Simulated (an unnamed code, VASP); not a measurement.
## BeH2 in VASP and in the unnamed code

```
Be H
1.0
     0.00000    2.03645    2.03645
     2.03645    0.00000    2.03645
     2.03645    2.03645    0.00000
Be H
1 2
Direct
  0.00000 0.00000 0.00000
  0.25000 0.25000 0.25000
  0.75000 0.75000 0.75000
```

Alike in both runs: task single point; functional r2SCAN; k mesh 8 × 8 × 8; occupations fermi-dirac, width 0.001 eV; no spin polarisation.

|  | VASP | unnamed code |
| --- | --- | --- |
| version | VASP 6.6.1 | unnamed code |
| potentials or method | VASP PAW PBE potentials, release 64 (Be, H), cutoff 660 eV | PAW plane waves |
| valence electrons in the cell | 4 | 4 |

|  | VASP | unnamed code | unnamed code less VASP |
| --- | --- | --- | --- |
| gap on the k mesh at the Fermi level (eV) | none | none | - |
| pressure (GPa) | -7.7 | -7.7 | 0.00 |

VASP's potentials were made for PBE, not for r2SCAN. A gap of «none» marks a metal or a gap that the smearing closes.

Time and hardware:

- unnamed code: 18 s of wall time on 1 thread of an Arm Neoverse V2, started by `dft run input.yaml --threads 1 --pin off --max-ram 2560MiB --backend cpu --events-out ev --progress --plain --runs-dir out`.

Each time is that of a single run on a shared host, so it is rough. A time includes anything else that the run computed. The unnamed code was a development build.
